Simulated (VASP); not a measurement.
RuBr2, a slab with vacuum:

```
Ru Br
1.0
     3.74423    0.00000    0.00000
    -1.87211    3.24260    0.00000
     0.00000    0.00000   30.20011
Ru Br
1 2
Direct
  0.00000 0.00000 0.29801
  0.33333 0.66667 0.34240
  0.66667 0.33333 0.25363
```

Base run:

```yaml
Program: VASP 6.6.1
Functional: r2SCAN
Potentials_or_basis: VASP PAW PBE potentials, release 64 (Ru_pv, Br)
Cutoff: 520 eV
k_mesh: 12 × 12 × 1
Occupations: gaussian, width 0.01 eV
Spin: no spin polarisation
```

Its results: band gap on the k mesh 1.55 eV; largest force 0.018 eV/Å.

**Question.** The run is repeated on the same cell with these changes: functional from r2SCAN to PBE; further incar settings from ALGO = Normal; EDIFF = 1e-06; NBANDS = 21 to ALGO = Normal; EDIFF = 1e-07; NBANDS = 21. What comes out?

**Answer.** Band gap on the k mesh 1.09 eV; largest force 0.097 eV/Å.

Caveats: the PAW data sets were made with another functional, which shifts forces and pressure a little (at least some runs).

A k mesh can miss the band edges.

Wall-clock times with 3 atoms in the input: PBE single point, 5.8 min; r2SCAN single point, 20 min. They ran on one MPI rank of virtual AMD Turin. Launch command: `mpirun -np 1 vasp_std > vasp.out`. This isn't a like-for-like benchmark. The hosts were shared with other jobs.
